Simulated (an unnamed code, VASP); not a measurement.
BaTiO3: VASP beside the unnamed code

The input POSCAR:

```
BaTiO3
1.0
   -3.9643788700     -2.8239452100      2.8336056800
    0.0000000000      0.0000000000      5.6672113600
   -3.9643788700      2.8239452100      2.8336056800
Ba Ti O
2 2 6
Direct
    0.0000000000      0.0000000000      0.0000000000
    0.5000000000      0.5000000000      0.5000000000
    0.2500000000      0.2643000000      0.2500000000
    0.7500000000      0.7643000000      0.7500000000
    0.0000000000      0.4890000000      0.0000000000
    0.5000000000      0.9890000000      0.5000000000
    0.4939000000      0.4983300000      0.0061000000
    0.9939000000      0.9983300000      0.5061000000
    0.0061000000      0.4983300000      0.4939000000
    0.5061000000      0.9983300000      0.9939000000
```

The input INCAR.step1:

```
SYSTEM = BaTiO3
ALGO     = Normal         ! electronic algorithm
EDIFF    = 1E-5           ! SCF threshold, eV
ENCUT    = 660            ! plane-wave cutoff, eV
GGA      = PE             ! functional
GGA_COMPAT= .False.      
ISMEAR   = -1             ! smearing method
LASPH    = .True.         ! aspherical terms in the spheres
LCHARG   = .False.        ! write CHGCAR
LREAL    = .False.        ! projectors in reciprocal space
LWAVE    = .True.         ! write WAVECAR
NBANDS   = 51             ! bands
NELM     = 120            ! most SCF steps
PREC     = Accurate       ! precision mode
SIGMA    = 0.0114         ! smearing width, eV
```

INCAR.step2

```
SYSTEM = BaTiO3
ALGO     = Normal         ! electronic algorithm
EDIFF    = 1E-6           ! SCF threshold, eV
ENCUT    = 660            ! plane-wave cutoff, eV
GGA_COMPAT= .False.      
ISIF     = 2              ! what is computed and relaxed
ISMEAR   = -1             ! smearing method
ISTART   = 1            
LASPH    = .True.         ! aspherical terms in the spheres
LCHARG   = .True.         ! write CHGCAR
LELF     = .True.         ! ELF
LMIXTAU  = .True.       
LREAL    = .False.        ! projectors in reciprocal space
LVHAR    = .True.       
LWAVE    = .False.        ! write WAVECAR
METAGGA  = R2SCAN         ! meta-GGA
NBANDS   = 51             ! bands
NELM     = 120            ! most SCF steps
PREC     = Accurate       ! precision mode
SIGMA    = 0.0114         ! smearing width, eV
```

KPOINTS

```
k-points
0
Gamma
  6 6 6
  0 0 0
```

Input for the unnamed code:

```yaml
crystal:
  lattice:
    - [-3.96437887, -2.82394521, 2.83360568]
    - [0.0, 0.0, 5.66721136]
    - [-3.96437887, 2.82394521, 2.83360568]
  atoms:
    - { symbol: Ba, position: [0.0, 0.0, 0.0] }
    - { symbol: Ba, position: [0.5, 0.5, 0.5] }
    - { symbol: Ti, position: [0.25, 0.2643, 0.25] }
    - { symbol: Ti, position: [0.75, 0.7643, 0.75] }
    - { symbol: O, position: [0.0, 0.489, 0.0] }
    - { symbol: O, position: [0.5, 0.989, 0.5] }
    - { symbol: O, position: [0.4939, 0.49833, 0.0061] }
    - { symbol: O, position: [0.9939, 0.99833, 0.5061] }
    - { symbol: O, position: [0.0061, 0.49833, 0.4939] }
    - { symbol: O, position: [0.5061, 0.99833, 0.9939] }
  symmetry: { tolerance: 0.0003 }
kpoints:
  mp_grid: { grid: [6, 6, 6], shift: [0, 0, 0] }
  band_path:
    path:
      - [0.0, 0.0, 0.0]
      - [-0.5, -1.0, -0.5]
      - [-0.49829828, -1.0, -0.50170172]
      - [0.49829828, 0.0, -0.49829828]
      - [0.0, 0.0, 0.0]
      - [-0.5, 0.0, -0.5]
      - [-0.00170172, 0.0, -0.99829828]
      - [-0.99829828, -1.0, -1.00170172]
      - [-1.0, -1.0, -1.0]
      - [-0.5, -1.0, -0.5]
      - [0.0, 0.0, 0.0]
    npoints: 7
magnetization:
  spin_polarized: false
scf:
  occupations: { method: fermi_dirac, width: 0.0114 }
  lower_state_search: "off"
  max_iter: 200
hamiltonian:
  pseudopotentials: { kind: paw }
  xc: r2scan
basis:
  ecutwfc: 500
  fft_grid_basis: typed
output:
  forces: true
  stress: true
  eigenvalues: true
  bader: true
  populations: true
  elf: true
  write_potential: true
  volumetric_format: npy
  dos:
    e_range: [-12, 8]
    de: 0.05
    projected: { site_lists: { Ba: [Ba], O: [O], Ti: [Ti] } }
checkpoint:
  read: saved_state
```

Alike in both runs: task single point; functional r2SCAN; k mesh 6 × 6 × 6; occupations fermi-dirac, width 0.0114 eV; no spin polarisation.

|  | VASP | unnamed code |
| --- | --- | --- |
| version | VASP 6.6.1 | unnamed code |
| potentials or method | VASP PAW PBE potentials, release 64 (Ba_sv, Ti_sv, O) | PAW plane waves |
| plane-wave cutoff (eV) | 660 | 500 |
| valence electrons in the cell | 80 | 80 |

```csv
,VASP,unnamed code,unnamed code less VASP
gap on the k mesh at the Fermi level (eV),2.30,2.32,+0.024
pressure (GPa),3.6,1.7,-1.85
"traceless stress, the component that is largest in VASP (GPa)",-0.49,-0.48,+0.012
rms of the force components (eV/Å),0.115,0.127,+0.0112
```

VASP's potentials were made for PBE, not for r2SCAN. Atom by atom the forces differ by 0.035 eV/Å (rms over components). With one functional, cell and mesh, what is left measures potentials, basis and numerics.

Neither program's run includes spin-orbit coupling.

Run times:

- unnamed code: 196 s of wall time on 1 thread of an Arm Neoverse V1, started by `dft run input.yaml --threads 1 --pin off --max-ram 2560MiB --backend cpu --events-out ev --progress --plain --runs-dir out`.

Each run was timed once on a shared host, so it is rough. A time includes anything else that the run computed. The unnamed code was a development build. These times show the scale of the cost.
